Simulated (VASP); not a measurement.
# In3Se2 (P-6m2) in VASP: single point with PBE

Aim: the single point of In3Se2 with PBE.

Program: VASP 6.6.1. These are calculated values, not measurements. Logs are shortened: lines on timing, memory, paths and dates and some standing lists are left out, and cuts for length are marked.

**1. The cell of the first run**

It takes space group P-6m2 (No. 187, hexagonal). Conventional cell: a = 4.895 Å, b = 4.895 Å, c = 7.088 Å, α = 90.00°, β = 90.00°, γ = 120.00°. Within 4.1 Å of In (site symmetry 3m) lie 5 In at 3.03 to 4.06 Å and 6 Se at 3.21 to 3.48 Å. In (site symmetry -6m2) has 5 Se at 2.83 to 3.54 Å and 6 In at 3.48 Å within 3.7 Å. Se (site symmetry -6m2) has 8 In at 3.21 to 3.54 Å within 4.2 Å. Within 3.7 Å of Se (site symmetry -6m2) lie 9 In at 2.83 to 3.48 Å.

The cell was generated, and may not be a known phase.

**2. Single point, PBE**

INCAR

```
SYSTEM = In3Se2
ALGO = Normal ; EDIFF = 1E-6
ENCUT = 500 ; GGA = PE
GGA_COMPAT = .FALSE. ; ISIF = 2
ISMEAR = 0 ; LASPH = .TRUE.
LCHARG = .FALSE. ; LREAL = .FALSE.
LWAVE = .FALSE. ; NBANDS = 34
NELM = 120 ; PREC = Accurate
SIGMA = 0.2
```

KPOINTS

```
k-points
0
G
  4 4 3
  0 0 0
```

POSCAR

```
In3Se2
1.0
    4.8951254243     -0.0000000029      0.0000000000
   -2.4475627096      4.2393029736      0.0000000000
    0.0000000000      0.0000000000      7.0882380141
In Se
3 2
Direct
    0.6666666667      0.3333333333      0.2136819279
    0.6666666667      0.3333333333      0.7863180721
    0.0000000000      0.0000000000      0.5000000000
    0.0000000000      0.0000000000      0.0000000000
    0.3333333333      0.6666666667      0.5000000000
```

Potentials or basis: VASP PAW PBE potentials, release 64 (In_d, Se).

The run is started by

```bash
$ cat potpaw_PBE.64/In_d/POTCAR potpaw_PBE.64/Se/POTCAR > POTCAR
$ mpirun -np 1 vasp_std > vasp.out
```

OUTCAR:

```text
SYSTEM = In3Se2
   EDIFF = 1E-6
   ENCUT = 500
   GGA = PE
   ISIF = 2
   ISMEAR = 0
   LASPH = .TRUE.
   LREAL = .FALSE.
   NELM = 120
   PREC = Accurate

 ion  position               nearest neighbor table
   1  0.667  0.333  0.214-   2 3.03   4 3.21   4 3.21   4 3.21   3 3.48   3 3.48   3 3.48
   2  0.667  0.333  0.786-   1 3.03   4 3.21   4 3.21   4 3.21   3 3.48   3 3.48   3 3.48
   3  0.000  0.000  0.500-   5 2.83   5 2.83   5 2.83   1 3.48   2 3.48   2 3.48   1 3.48   2 3.48
                             1 3.48
   4  0.000  0.000  0.000-   1 3.21   2 3.21   1 3.21   2 3.21   1 3.21   2 3.21
   5  0.333  0.667  0.500-   3 2.83   3 2.83   3 2.83

  LATTYP: Found a hexagonal cell.
 ALAT       =     4.8951254243
 C/A-ratio  =     1.4480196930

  Lattice vectors:

 A1 = (   4.8951254243,  -0.0000000029,   0.0000000000)
 A2 = (  -2.4475627096,   4.2393029736,   0.0000000000)
 A3 = (   0.0000000000,   0.0000000000,   7.0882380141)

Analysis of symmetry for initial positions (statically):
=====================================================================
 Subroutine PRICEL returns:
 Original cell was already a primitive cell.

 Routine SETGRP: Setting up the symmetry group for a
 hexagonal supercell.

 Subroutine GETGRP returns: Found 12 space group operations
 (whereof 12 operations were pure point group operations)
 out of a pool of 24 trial point group operations.

The static configuration has the point symmetry D_3h.

Analysis of symmetry for dynamics (positions and initial velocities):
=====================================================================
 Subroutine PRICEL returns:
 Original cell was already a primitive cell.

 Routine SETGRP: Setting up the symmetry group for a
 hexagonal supercell.

 Subroutine GETGRP returns: Found 12 space group operations
 (whereof 12 operations were pure point group operations)
 out of a pool of 24 trial point group operations.

The dynamic configuration has the point symmetry D_3h.

 Subroutine INISYM returns: Found 12 space group operations
 (whereof 12 operations are pure point group operations),
 and found     1 'primitive' translations

----------------------------------------------------------------------------------------

                                     Primitive cell

  volume of cell :     147.0945

  direct lattice vectors                    reciprocal lattice vectors
     4.895125424 -0.000000003  0.000000000     0.204284858  0.117943917  0.000000000
    -2.447562710  4.239302974  0.000000000     0.000000000  0.235887835  0.000000000
     0.000000000  0.000000000  7.088238014     0.000000000  0.000000000  0.141078784

  length of vectors
     4.895125424  4.895125424  7.088238014     0.235887835  0.235887835  0.141078784

  position of ions in fractional coordinates (direct lattice)
     0.666666667  0.333333333  0.213681928
     0.666666667  0.333333333  0.786318072
     0.000000000  0.000000000  0.500000000
     0.000000000  0.000000000  0.000000000
     0.333333333  0.666666667  0.500000000

  ion indices of the primitive-cell ions
   primitive index   ion index
                 1           1
                 2           2
                 3           3
                 4           4
                 5           5

----------------------------------------------------------------------------------------

 KPOINTS: k-points

Automatic generation of k-mesh.
 Grid dimensions read from file:
 generate k-points for:    4    4    3

 Generating k-lattice:

  Cartesian coordinates                     Fractional coordinates (reciprocal lattice)
     0.051071214  0.029485979  0.000000000     0.250000000  0.000000000  0.000000000
     0.000000000  0.058971959  0.000000000    -0.000000000  0.250000000  0.000000000
     0.000000000  0.000000000  0.047026261     0.000000000  0.000000000  0.333333333

  Length of vectors
     0.058971959  0.058971959  0.047026261

  Shift w.r.t. Gamma in fractional coordinates (k-lattice)
     0.000000000  0.000000000  0.000000000

 Subroutine IBZKPT returns following result:
 ===========================================

 Found      8 irreducible k-points:

 Following reciprocal coordinates:
            Coordinates               Weight
  0.000000  0.000000  0.000000      1.000000
  0.250000  0.000000  0.000000      6.000000
  0.500000  0.000000  0.000000      3.000000
  0.250000  0.250000  0.000000      6.000000
  0.000000  0.000000  0.333333      2.000000
  0.250000  0.000000  0.333333     12.000000
  0.500000  0.000000  0.333333      6.000000
  0.250000  0.250000  0.333333     12.000000
   k-points           NKPTS =      8   k-points in BZ     NKDIM =      8   number of bands    NBANDS=     34
   number of dos      NEDOS =    301   number of ions     NIONS =      5
   total plane-waves  NPLWV =  69984
   dimension x,y,z NGX =    36 NGY =   36 NGZ =   54
   dimension x,y,z NGXF=    72 NGYF=   72 NGZF=  108
   ions per type =               3   2
   NGX,Y,Z   is equivalent  to a cutoff of  12.23, 12.23, 12.67 a.u.
   NGXF,Y,Z  is equivalent  to a cutoff of  24.45, 24.45, 25.33 a.u.
 SYSTEM =  In3Se2
   PREC   = accura    normal or accurate (medium, high low for compatibility)
   ISTART =      0    job   : 0-new  1-cont  2-samecut
   ICHARG =      2    charge: 1-file 2-atom 10-const
   ISPIN  =      1    spin polarized calculation?
   LNONCOLLINEAR =      F non collinear calculations
   LSORBIT =      F    spin-orbit coupling
   LASPH  =      T    aspherical Exc in radial PAW
   ENCUT  =  500.0 eV  36.75 Ry    6.06 a.u.   8.92  8.92 12.92*2*pi/ulx,y,z
   NELM   =    120;   NELMIN=  2; NELMDL= -5     # of ELM steps
   EDIFF  = 0.1E-05   stopping-criterion for ELM
   LREAL  =      F    real-space projection
   EDIFFG = 0.1E-04   stopping-criterion for IOM
   NSW    =      0    number of steps for IOM
   IBRION =     -1    ionic relax: 0-MD 1-quasi-New 2-CG
   NFREE  =      0    steps in history (QN), initial steepest desc. (CG)
   ISIF   =      2    stress and relaxation
   ISYM   =      2    0-nonsym 1-usesym 2-fastsym
   POTIM  = 0.5000    time-step for ionic-motion
   TEBEG  =    0.0;   TEEND  =   0.0 temperature during run
   PSTRESS=    0.0 pullay stress
   NELECT =      51.0000    total number of electrons
   NUPDOWN=      -1.0000    fix difference up-down
   EMIN   =  10.00;   EMAX   =-10.00  energy-range for DOS
   EFERMI =   0.00;   METHOD = LEGACY
   ISMEAR =     0;   SIGMA  =   0.20  broadening in eV -4-tet -1-fermi 0-gaus
   EFERMI_NEDOS =   21; number of points for ismear=-14 and -15
   IALGO  =     38    algorithm
   IMIX   =      4    mixing-type and parameters
     AMIX     =   0.40;   BMIX     =  1.00
     AMIX_MAG =   1.60;   BMIX_MAG =  1.00
  volume/ion in A,a.u.               =      29.42       198.53
  Fermi-wavevector in a.u.,A,eV,Ry     =   1.150092  2.173359 17.996594  1.322712
  Thomas-Fermi vector in A             =   2.286758
   LORBIT       =      0    0 simple, 1 ext, 2 COOP (PROOUT), +10 PAW based schemes
   GGA     = PE    functional components
   LHFCALC =     F    Hartree Fock is set to
   AEXX    =    0.0000 exact exchange contribution
   IVDW    =     0    specifies the selected vdW correction
   LEPSILON=     F    determine dielectric tensor
   LRPA    =     F    only Hartree local field effects (RPA)
 non-spin polarized calculation
 Gauss-broadening in eV      SIGMA  =   0.20
  energy-cutoff  :      500.00
  volume of cell :      147.09
 maximum number of plane-waves:      3751
 NGX is ok and might be reduce to    36

 number of electron      51.0000022 magnetization

 Free energy of the ion-electron system (eV)
  ---------------------------------------------------
  ext. energy  EPLUGINS =         0.00000000
  ---------------------------------------------------
  free energy    TOTEN  =       -15.56712501 eV

  energy without entropy =      -15.52454524  energy(sigma->0) =      -15.54583512

 E-fermi :   4.4567     XC(G=0):  -9.1665

 val. band max:        4.4134873401   @ k =   0.0000   0.0000   0.3333
 cond. band min:       4.5785014172   @ k =   0.2500   0.2500   0.0000
 fundamental gap:      0.1650140771
 Fermi energy:         4.4567021791

 k-point     1 :       0.0000    0.0000    0.0000
  band No.  band energies     occupation
      1     -10.3285      2.00000
      2     -10.2221      2.00000
      3     -10.2221      2.00000
      4     -10.2000      2.00000
      5     -10.2000      2.00000
      6      -9.9018      2.00000
[... 26 lines left out ...]
     33       8.8983      0.00000
     34       8.8983      0.00000

 k-point     2 :       0.2500    0.0000    0.0000
  band No.  band energies     occupation
      1     -10.3367      2.00000
      2     -10.2160      2.00000
      3     -10.2060      2.00000
      4     -10.1993      2.00000
      5     -10.1973      2.00000
      6      -9.9013      2.00000
[... 26 lines left out ...]
     33       9.6768      0.00000
     34       9.8645      0.00000

 k-point     3 :       0.5000    0.0000    0.0000
  band No.  band energies     occupation
      1     -10.3447      2.00000
      2     -10.2060      2.00000
      3     -10.1985      2.00000
      4     -10.1943      2.00000
      5     -10.1893      2.00000
      6      -9.9045      2.00000
[... 26 lines left out ...]
     33      10.2548      0.00000
     34      10.3615      0.00000

 k-point     4 :       0.2500    0.2500    0.0000
  band No.  band energies     occupation
      1     -10.3355      2.00000
      2     -10.2149      2.00000
      3     -10.2022      2.00000
      4     -10.1905      2.00000
      5     -10.1892      2.00000
      6      -9.9027      2.00000
[... 26 lines left out ...]
     33      10.3392      0.00000
     34      11.2862      0.00000

 k-point     5 :       0.0000    0.0000    0.3333
  band No.  band energies     occupation
      1     -10.3246      2.00000
      2     -10.2198      2.00000
      3     -10.2198      2.00000
      4     -10.2015      2.00000
      5     -10.2015      2.00000
      6      -9.8867      2.00000
[... 26 lines left out ...]
     33      10.3623      0.00000
     34      10.3624      0.00000

 k-point     6 :       0.2500    0.0000    0.3333
  band No.  band energies     occupation
      1     -10.3331      2.00000
      2     -10.2126      2.00000
      3     -10.2045      2.00000
      4     -10.2007      2.00000
      5     -10.1984      2.00000
      6      -9.8846      2.00000
[... 26 lines left out ...]
     33       9.6777      0.00000
     34      10.0363      0.00000

 k-point     7 :       0.5000    0.0000    0.3333
  band No.  band energies     occupation
      1     -10.3417      2.00000
      2     -10.2024      2.00000
      3     -10.2004      2.00000
      4     -10.1950      2.00000
      5     -10.1885      2.00000
      6      -9.8835      2.00000
[... 26 lines left out ...]
     33       9.6109      0.00000
     34      10.5042      0.00000

 k-point     8 :       0.2500    0.2500    0.3333
  band No.  band energies     occupation
      1     -10.3338      2.00000
      2     -10.2102      2.00000
      3     -10.2043      2.00000
      4     -10.1909      2.00000
      5     -10.1879      2.00000
      6      -9.8830      2.00000
[... 26 lines left out ...]
     33       9.7683      0.00000
     34      10.3752      0.00000

------------------------ aborting loop because EDIFF is reached ----------------------------------------

  FORCE on cell =-STRESS in cart. coord.  units (eV):
  Direction    XX          YY          ZZ          XY          YZ          ZX
  --------------------------------------------------------------------------------------
  -------------------------------------------------------------------------------------
  Total       -0.0696414     -0.0696414      0.5822071     -0.0000000     -0.0000000      0.0000000
  in kB       -0.7585450     -0.7585450      6.3414929     -0.0000000     -0.0000000      0.0000000
  external PRESSURE =       1.6081343 kB  Pullay stress =       0.0000000 kB

 VOLUME and BASIS-vectors are now :
 -----------------------------------------------------------------------------
  energy-cutoff  :      500.00
  volume of cell :      147.09
      direct lattice vectors                 reciprocal lattice vectors
     4.895125424 -0.000000003  0.000000000     0.204284858  0.117943917  0.000000000
    -2.447562710  4.239302974  0.000000000     0.000000000  0.235887835  0.000000000
     0.000000000  0.000000000  7.088238014     0.000000000  0.000000000  0.141078784

 POSITION                                       TOTAL-FORCE (eV/Angst)
 -----------------------------------------------------------------------------------
      2.44756      1.41310      1.51463         0.000000      0.000000      0.005003
      2.44756      1.41310      5.57361        -0.000000      0.000000     -0.005003
      0.00000      0.00000      3.54412        -0.000000     -0.000000     -0.000000
      0.00000      0.00000      0.00000        -0.000000     -0.000000     -0.000000
      0.00000      2.82620      3.54412        -0.000000     -0.000000     -0.000000
 -----------------------------------------------------------------------------------
    total drift:                               -0.000001      0.000000      0.000000

  FREE ENERGIE OF THE ION-ELECTRON SYSTEM (eV)
  ---------------------------------------------------
  free  energy   TOTEN  =       -15.5671250064 eV

  energy  without entropy=      -15.5245452405  energy(sigma->0) =      -15.54583512
```

It took 49 s on 1 thread of Intel Xeon 8481C, shared host; peak memory 0.25 GiB.

Results:

```
Free energy            : -15.5671 eV
Pressure               : 0.2 GPa
Largest force          : 0.005 eV/Å
Band gap on the k mesh : zero (an odd number of electrons rules out a gap without spin polarisation)
```

Forces in eV/Å, atoms in the order of the input:
```
In   0.000  0.000  0.005
In   0.000  0.000 -0.005
In   0.000  0.000  0.000
Se   0.000  0.000  0.000
Se   0.000  0.000  0.000
```

Stress tensor (GPa, compression positive):
```
-0.08  0.00  0.00
 0.00 -0.08  0.00
 0.00  0.00  0.63
```

Levels at points of the mesh, in eV from the Fermi level:
```csv
k point,band 21,band 22,band 23,band 24,band 25,band 26,band 27,band 28,band 29,band 30
"(0.00, 0.00, 0.00)",-2.79,-2.78,-1.74,-1.74,-1.32,0.80,1.41,1.41,1.82,3.63
"(0.50, 0.00, 0.00)",-3.53,-3.11,-1.88,-1.83,-1.05,-0.20,2.01,2.55,3.10,3.55
```

Caveat: the k points lie up to 0.37 Å⁻¹ apart, too coarse for converged energies and pressures of a metal; spin-orbit coupling is left out, which moves the levels of the heavy elements.

The gap in the log of VASP goes by the Fermi energy; the results here count the filled bands.